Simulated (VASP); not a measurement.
# WS2 in VASP: further runs

The runs below take WS2 through relaxation of cell and atoms, single point, with LDA, PBE.

All numbers are computed with VASP 6.6.1; they aren't measurements. Logs are shortened: lines on timing, memory, paths and dates and some standing lists are left out, and cuts for length are marked.

## Step 1: The cell of the first run

The cell holds a slab with vacuum, 9 atoms: a = 3.183 Å, b = 3.183 Å, c = 28.532 Å, α = 90.00°, β = 90.00°, γ = 120.00°.

## Step 2: Relaxation of cell and atoms, LDA

Contents of INCAR:

```
PREC = Accurate ; ENCUT = 600
EDIFF = 1E-6 ; ISMEAR = -1
SIGMA = 0.05 ; LREAL = False
LASPH = True ; NELM = 80
ALGO = Normal ; ISIF = 3
LWAVE = False ; LCHARG = False
GGA = CA ; IBRION = 2
NSW = 60 ; EDIFFG = -0.01
```

Contents of KPOINTS:

```
regular mesh
0
Gamma
  10 10 1
```

Contents of POSCAR:

```
WS2
1.0
    3.1829541699      0.0000000000      0.0000000000
   -1.5914770850      2.7565191702      0.0000000000
    0.0000000000      0.0000000000     28.5322178600
W S
3 6
Direct
    0.6666666667      0.3333333333      0.4343616800
    0.6666666667      0.3333333333      0.8855337800
    0.0000000000      0.0000000000      0.6592864300
    0.6666666667      0.3333333333      0.6046252100
    0.0000000000      0.0000000000      0.3797102500
    0.0000000000      0.0000000000      0.8308482800
    0.6666666667      0.3333333333      0.7139522100
    0.0000000000      0.0000000000      0.4890304200
    0.0000000000      0.0000000000      0.9401857300
```

Potentials or basis: VASP PAW LDA potentials, release 64 (W_sv, S).

Run with:

```sh
$ cat potpaw_LDA.64/W_sv/POTCAR potpaw_LDA.64/S/POTCAR > POTCAR
$ mpirun -np 1 vasp_std > vasp.out
```

OUTCAR:

```text
PREC = Accurate
   ENCUT = 600
   EDIFF = 1E-6
   ISMEAR = -1
   LREAL = False
   LASPH = True
   NELM = 80
   ISIF = 3
   GGA = CA
   IBRION = 2
   NSW = 60
   EDIFFG = -0.01

 ion  position               nearest neighbor table
   1  0.667  0.333  0.434-   5 2.41   5 2.41   5 2.41   8 2.41   8 2.41   8 2.41
   2  0.667  0.333  0.886-   9 2.41   9 2.41   9 2.41   6 2.41   6 2.41   6 2.41
   3  0.000  0.000  0.659-   4 2.41   4 2.41   4 2.41   7 2.41   7 2.41   7 2.41
   4  0.667  0.333  0.605-   3 2.41   3 2.41   3 2.41
   5  0.000  0.000  0.380-   1 2.41   1 2.41   1 2.41
   6  0.000  0.000  0.831-   2 2.41   2 2.41   2 2.41
   7  0.667  0.333  0.714-   3 2.41   3 2.41   3 2.41
   8  0.000  0.000  0.489-   1 2.41   1 2.41   1 2.41
   9  0.000  0.000  0.940-   2 2.41   2 2.41   2 2.41

  LATTYP: Found a hexagonal cell.
 ALAT       =     3.1829541699
 C/A-ratio  =     8.9640680754

  Lattice vectors:

 A1 = (   3.1829541699,   0.0000000000,   0.0000000000)
 A2 = (  -1.5914770850,   2.7565191702,   0.0000000000)
 A3 = (   0.0000000000,   0.0000000000,  28.5322178600)

Analysis of symmetry for initial positions (statically):
=====================================================================
 Subroutine PRICEL returns:
 Original cell was already a primitive cell.

 Routine SETGRP: Setting up the symmetry group for a
 hexagonal supercell.

 Subroutine GETGRP returns: Found  6 space group operations
 (whereof  6 operations were pure point group operations)
 out of a pool of 24 trial point group operations.

The static configuration has the point symmetry C_3v.

Analysis of symmetry for dynamics (positions and initial velocities):
=====================================================================
 Subroutine PRICEL returns:
 Original cell was already a primitive cell.

 Routine SETGRP: Setting up the symmetry group for a
 hexagonal supercell.

 Subroutine GETGRP returns: Found  6 space group operations
 (whereof  6 operations were pure point group operations)
 out of a pool of 24 trial point group operations.

The dynamic configuration has the point symmetry C_3v.

 Subroutine INISYM returns: Found  6 space group operations
 (whereof  6 operations are pure point group operations),
 and found     1 'primitive' translations

----------------------------------------------------------------------------------------

                                     Primitive cell

  volume of cell :     250.3381

  direct lattice vectors                    reciprocal lattice vectors
     3.182954170  0.000000000  0.000000000     0.314173547  0.181388182  0.000000000
    -1.591477085  2.756519170  0.000000000     0.000000000  0.362776363  0.000000000
     0.000000000  0.000000000 28.532217860     0.000000000  0.000000000  0.035048099

  length of vectors
     3.182954170  3.182954170 28.532217860     0.362776363  0.362776363  0.035048099

  position of ions in fractional coordinates (direct lattice)
     0.666666667  0.333333333  0.434361680
     0.666666667  0.333333333  0.885533780
     0.000000000  0.000000000  0.659286430
     0.666666667  0.333333333  0.604625210
     0.000000000  0.000000000  0.379710250
     0.000000000  0.000000000  0.830848280
     0.666666667  0.333333333  0.713952210
     0.000000000  0.000000000  0.489030420
     0.000000000  0.000000000  0.940185730

  ion indices of the primitive-cell ions
   primitive index   ion index
                 1           1
                 2           2
                 3           3
                 4           4
                 5           5
                 6           6
                 7           7
                 8           8
                 9           9

----------------------------------------------------------------------------------------

 KPOINTS: regular mesh

Automatic generation of k-mesh.
 Grid dimensions read from file:
 generate k-points for:   10   10    1

 Generating k-lattice:

  Cartesian coordinates                     Fractional coordinates (reciprocal lattice)
     0.031417355  0.018138818  0.000000000     0.100000000 -0.000000000  0.000000000
     0.000000000  0.036277636  0.000000000     0.000000000  0.100000000  0.000000000
     0.000000000  0.000000000  0.035048099     0.000000000  0.000000000  1.000000000

  Length of vectors
     0.036277636  0.036277636  0.035048099

  Shift w.r.t. Gamma in fractional coordinates (k-lattice)
     0.000000000  0.000000000  0.000000000

 Subroutine IBZKPT returns following result:
 ===========================================

 Found     14 irreducible k-points:

 Following reciprocal coordinates:
            Coordinates               Weight
  0.000000  0.000000  0.000000      1.000000
  0.100000  0.000000  0.000000      6.000000
  0.200000  0.000000  0.000000      6.000000
  0.300000  0.000000  0.000000      6.000000
  0.400000  0.000000  0.000000      6.000000
  0.500000  0.000000  0.000000      3.000000
  0.100000  0.100000  0.000000      6.000000
  0.200000  0.100000  0.000000     12.000000
  0.300000  0.100000  0.000000     12.000000
  0.400000  0.100000  0.000000     12.000000
  0.200000  0.200000  0.000000      6.000000
  0.300000  0.200000  0.000000     12.000000
  0.400000  0.200000  0.000000      6.000000
  0.300000  0.300000  0.000000      6.000000
   k-points           NKPTS =     14   k-points in BZ     NKDIM =     14   number of bands    NBANDS=     46
   number of dos      NEDOS =    301   number of ions     NIONS =      9
   total plane-waves  NPLWV = 188160
   dimension x,y,z NGX =    28 NGY =   28 NGZ =  240
   dimension x,y,z NGXF=    56 NGYF=   56 NGZF=  480
   ions per type =               3   6
   NGX,Y,Z   is equivalent  to a cutoff of  14.62, 14.62, 13.98 a.u.
   NGXF,Y,Z  is equivalent  to a cutoff of  29.25, 29.25, 27.97 a.u.
 SYSTEM =  unknown system
   PREC   = accura    normal or accurate (medium, high low for compatibility)
   ISTART =      0    job   : 0-new  1-cont  2-samecut
   ICHARG =      2    charge: 1-file 2-atom 10-const
   ISPIN  =      1    spin polarized calculation?
   LNONCOLLINEAR =      F non collinear calculations
   LSORBIT =      F    spin-orbit coupling
   LASPH  =      T    aspherical Exc in radial PAW
   ENCUT  =  600.0 eV  44.10 Ry    6.64 a.u.   6.36  6.36 56.99*2*pi/ulx,y,z
   NELM   =     80;   NELMIN=  2; NELMDL= -5     # of ELM steps
   EDIFF  = 0.1E-05   stopping-criterion for ELM
   LREAL  =      F    real-space projection
   EDIFFG = -.1E-01   stopping-criterion for IOM
   NSW    =     60    number of steps for IOM
   IBRION =      2    ionic relax: 0-MD 1-quasi-New 2-CG
   NFREE  =      1    steps in history (QN), initial steepest desc. (CG)
   ISIF   =      3    stress and relaxation
   ISYM   =      2    0-nonsym 1-usesym 2-fastsym
   POTIM  = 0.5000    time-step for ionic-motion
   TEBEG  =    0.0;   TEEND  =   0.0 temperature during run
   PSTRESS=    0.0 pullay stress
   NELECT =      78.0000    total number of electrons
   NUPDOWN=      -1.0000    fix difference up-down
   EMIN   =  10.00;   EMAX   =-10.00  energy-range for DOS
   EFERMI =   0.00;   METHOD = LEGACY
   ISMEAR =    -1;   SIGMA  =   0.05  broadening in eV -4-tet -1-fermi 0-gaus
   EFERMI_NEDOS =   21; number of points for ismear=-14 and -15
   IALGO  =     38    algorithm
   IMIX   =      4    mixing-type and parameters
     AMIX     =   0.40;   BMIX     =  1.00
     AMIX_MAG =   1.60;   BMIX_MAG =  1.00
  volume/ion in A,a.u.               =      27.82       187.71
  Fermi-wavevector in a.u.,A,eV,Ry     =   1.109849  2.097311 16.759190  1.231766
  Thomas-Fermi vector in A             =   2.246394
   LORBIT       =      0    0 simple, 1 ext, 2 COOP (PROOUT), +10 PAW based schemes
   GGA     = CA    functional components
   LHFCALC =     F    Hartree Fock is set to
   AEXX    =    0.0000 exact exchange contribution
   IVDW    =     0    specifies the selected vdW correction
   LEPSILON=     F    determine dielectric tensor
   LRPA    =     F    only Hartree local field effects (RPA)
 conjugate gradient relaxation of ions
 non-spin polarized calculation
  energy-cutoff  :      600.00
  volume of cell :      250.34
 maximum number of plane-waves:      8405
 NGX is ok and might be reduce to    28
   NGX = 13   NGY = 13   NGZ =113

--------------------------------------- Ionic step        1  -------------------------------------------

 number of electron      78.0000002 magnetization

 Free energy of the ion-electron system (eV)
  ---------------------------------------------------
  ext. energy  EPLUGINS =         0.00000000
  ---------------------------------------------------
  free energy    TOTEN  =       -78.53847114 eV

  energy without entropy =      -78.53847104  energy(sigma->0) =      -78.53847109

------------------------ aborting loop because EDIFF is reached ----------------------------------------

  FORCE on cell =-STRESS in cart. coord.  units (eV):
  Direction    XX          YY          ZZ          XY          YZ          ZX
  --------------------------------------------------------------------------------------
  -------------------------------------------------------------------------------------
  Total       -6.2600074     -6.2600074     -3.8810595      0.0000000      0.0000000      0.0000000
  in kB      -40.0643863    -40.0643863    -24.8389912      0.0000000      0.0000000      0.0000000
  external PRESSURE =     -34.9892546 kB  Pullay stress =       0.0000000 kB
[... 110 lines left out ...]
  FREE ENERGIE OF THE ION-ELECTRON SYSTEM (eV)
  ---------------------------------------------------
  free  energy   TOTEN  =       -78.6295888155 eV

  energy  without entropy=      -78.6295887396  energy(sigma->0) =      -78.62958878

[... ionic steps 4 to 20 ...]

--------------------------------------- Ionic step       21  -------------------------------------------

 number of electron      78.0000000 magnetization

------------------------ aborting loop because EDIFF is reached ----------------------------------------

  FORCE on cell =-STRESS in cart. coord.  units (eV):
  Direction    XX          YY          ZZ          XY          YZ          ZX
  --------------------------------------------------------------------------------------
  -------------------------------------------------------------------------------------
  Total        0.0080720      0.0080720     -0.0322120     -0.0000000      0.0000000     -0.0000000
  in kB        0.0562856      0.0562856     -0.2246128     -0.0000000      0.0000000     -0.0000000
  external PRESSURE =      -0.0373472 kB  Pullay stress =       0.0000000 kB
[... 71 lines left out ...]
  energy  without entropy=      -78.6825059173  energy(sigma->0) =      -78.68250622

--------------------------------------- Ionic step       23  -------------------------------------------

 number of electron      78.0000000 magnetization

 Free energy of the ion-electron system (eV)
  ---------------------------------------------------
  ext. energy  EPLUGINS =         0.00000000
  ---------------------------------------------------
  free energy    TOTEN  =       -78.68251456 eV

  energy without entropy =      -78.68251395  energy(sigma->0) =      -78.68251425

 E-fermi :   3.9233     XC(G=0):  -8.0457

 val. band max:        3.3890083463   @ k =   0.0000   0.0000   0.0000
 cond. band min:       4.5669796530   @ k =   0.2000   0.2000   0.0000
 fundamental gap:      1.1779713067
 Fermi energy:         3.9232769461

 k-point     1 :       0.0000    0.0000    0.0000
  band No.  band energies     occupation
      1     -70.6428      2.00000
      2     -70.6387      2.00000
      3     -70.6384      2.00000
      4     -35.2017      2.00000
      5     -35.1984      2.00000
      6     -35.1981      2.00000
[... 711 lines left out ...]
  FREE ENERGIE OF THE ION-ELECTRON SYSTEM (eV)
  ---------------------------------------------------
  free  energy   TOTEN  =       -78.6825145567 eV

  energy  without entropy=      -78.6825139472  energy(sigma->0) =      -78.68251425

 reached required accuracy - stopping structural energy minimisation
```

Wall time 35 min (1 thread of Intel Xeon 6975P-C (Granite Rapids), shared host); peak memory 0.46 GiB.

What came out:

* Free energy: -78.6825 eV
* Relaxed cell: a = 3.129 Å, b = 3.129 Å, c = 27.089 Å, α = 90.00°, β = 90.00°, γ = 120.00°
* Space group after relaxing (to 0.1 Å): P-6m2 (No. 187)
* Energy gained by relaxing: 16.0 meV/atom
* Ionic steps: 23
* Largest force after relaxing: 0.009 eV/Å
* Band gap on the k mesh: 1.18 eV (least direct gap 2.25 eV)

Forces in eV/Å, atoms in the order of the input:
```
W    0.000  0.000 -0.008
W    0.000  0.000  0.001
W    0.000  0.000  0.005
S    0.000  0.000 -0.001
S    0.000  0.000 -0.004
S    0.000  0.000 -0.009
S    0.000  0.000  0.009
S    0.000  0.000  0.005
S    0.000  0.000  0.001
```

Step by step:
| step | energy change (eV) | largest force (eV/Å) | pressure (GPa) | volume (Å³) |
| --- | --- | --- | --- | --- |
| 1 | 0.0000 | 0.3555 | -3.50 | 250.34 |
| 2 | 0.2950 | 1.6457 | 8.44 | 228.96 |
| 3 | -0.0911 | 0.2949 | -0.10 | 243.08 |
| 4 | -0.0912 | 0.3066 | -0.03 | 242.94 |
| 5 | -0.1085 | 0.0470 | -0.07 | 241.15 |
| 6 | -0.1089 | 0.0802 | -0.07 | 241.39 |
| 7 | -0.1110 | 0.0851 | -0.08 | 240.95 |
| 8 | -0.1170 | 0.1063 | -0.10 | 239.65 |
| 9 | -0.1275 | 0.1496 | -0.12 | 237.05 |
| 10 | -0.1397 | 0.3226 | -0.05 | 231.85 |
| 11 | -0.1415 | 0.2129 | -0.05 | 231.44 |
| 12 | -0.1435 | 0.0651 | -0.04 | 230.42 |
| 13 | -0.1437 | 0.0570 | -0.03 | 230.26 |
| 14 | -0.1440 | 0.0343 | 0.03 | 229.78 |
| 15 | -0.1440 | 0.0329 | 0.01 | 229.76 |
| 16 | -0.1440 | 0.0303 | 0.03 | 229.70 |
| 17 | -0.1440 | 0.0313 | 0.05 | 229.72 |
| 18 | -0.1440 | 0.0323 | 0.05 | 229.74 |
| 19 | -0.1440 | 0.0129 | -0.02 | 229.80 |
| 20 | -0.1440 | 0.0117 | -0.02 | 229.80 |
| 21 | -0.1440 | 0.0108 | 0.00 | 229.77 |
| 22 | -0.1440 | 0.0167 | 0.00 | 229.75 |
| 23 | -0.1440 | 0.0089 | 0.01 | 229.74 |

Final structure:
```yaml
crystal:
  lattice:
    - [3.12933, 0.00000, 0.00000]
    - [-1.56467, 2.71008, 0.00000]
    - [0.00000, 0.00000, 27.08935]
  atoms:
    - { symbol: W, position: [0.66667, 0.33333, 0.43541] }
    - { symbol: W, position: [0.66667, 0.33333, 0.88441] }
    - { symbol: W, position: [0.00000, 0.00000, 0.65935] }
    - { symbol: S, position: [0.66667, 0.33333, 0.60165] }
    - { symbol: S, position: [0.00000, 0.00000, 0.37780] }
    - { symbol: S, position: [0.00000, 0.00000, 0.82670] }
    - { symbol: S, position: [0.66667, 0.33333, 0.71706] }
    - { symbol: S, position: [0.00000, 0.00000, 0.49312] }
    - { symbol: S, position: [0.00000, 0.00000, 0.94204] }
```

Caveat: there is no dipole correction, which matters where the two faces differ; spin-orbit coupling is left out, which moves the levels of the heavy elements.

## Step 3: Single point, PBE (atoms moved at random)

Contents of INCAR:

```
SYSTEM = WS2
ALGO     = Normal         ! electronic algorithm
EDIFF    = 1E-6           ! SCF threshold, eV
ENCUT    = 520            ! plane-wave cutoff, eV
GGA      = PE             ! functional
ISIF     = 2              ! what is computed and relaxed
ISMEAR   = -1             ! smearing method
LASPH    = .TRUE.         ! aspherical terms in the spheres
LCHARG   = .FALSE.        ! write CHGCAR
LREAL    = .FALSE.        ! projectors in reciprocal space
LWAVE    = .FALSE.        ! write WAVECAR
NBANDS   = 49             ! bands
NELM     = 60             ! most SCF steps
PREC     = Accurate       ! precision mode
SIGMA    = 0.05           ! smearing width, eV
```

Contents of KPOINTS:

```
k-points
0
G
  10 10 1
  0 0 0
```

Contents of POSCAR:

```
WS2
1.0
    3.1829541699      0.0000000000      0.0000000000
   -1.5914770850      2.7565191702      0.0000000000
    0.0000000000      0.0000000000     28.5322178600
W S
3 6
Direct
    0.6754740000      0.3341850000      0.4328760000
    0.6676790000      0.3313130000      0.8842480000
    0.0138720000      0.0019370000      0.6583500000
    0.6480140000      0.3241160000      0.6061960000
    0.0109080000      0.0010190000      0.3790500000
    0.0099400000      0.0148620000      0.8299150000
    0.6671620000      0.3295410000      0.7139020000
   -0.0003880000      0.0206920000      0.4880200000
    0.0187170000     -0.0054900000      0.9394040000
```

Potentials or basis: VASP PAW PBE potentials, release 64 (W_sv, S).

Run with:

```sh
$ cat potpaw_PBE.64/W_sv/POTCAR potpaw_PBE.64/S/POTCAR > POTCAR
$ mpirun -np 1 vasp_std > vasp.out
```

Run time: 24 min. Hardware: 1 thread of Intel Xeon 8259CL, shared host; peak memory 0.65 GiB.

It converged, with:

- Free energy: -70.7908 eV
- Largest force: 2.343 eV/Å
- Band gap on the k mesh: 1.37 eV (least direct gap 1.99 eV)

Forces on the atoms (eV/Å):
```
W   -0.592  0.576  0.520
W    0.637  0.410  0.380
W   -1.440 -0.579  1.756
S    1.096  0.431 -1.689
S   -0.059 -0.023 -0.684
S   -0.030 -0.467 -0.383
S    0.343  0.153 -0.076
S    0.652 -0.555  0.102
S   -0.605  0.055  0.074
```

Levels at points of the mesh, in eV from the valence-band top:
```csv
k point,band 37,band 38,band 39,band 40,band 41,band 42
"(0.00, 0.00, 0.00)",-0.68,-0.36,0.00,2.00,2.12,2.17
"(0.50, 0.00, 0.00)",-1.61,-1.51,-1.31,2.23,2.29,2.38
"(0.00, 0.50, 0.00)",-1.37,-1.32,-1.26,2.31,2.34,2.40
"(0.50, 0.50, 0.00)",-1.44,-1.37,-1.26,2.32,2.34,2.35
```

Caveat: the cell differs from its parent crystal (atoms moved at random); there is no dipole correction, which matters where the two faces differ; spin-orbit coupling is left out, which moves the levels of the heavy elements.
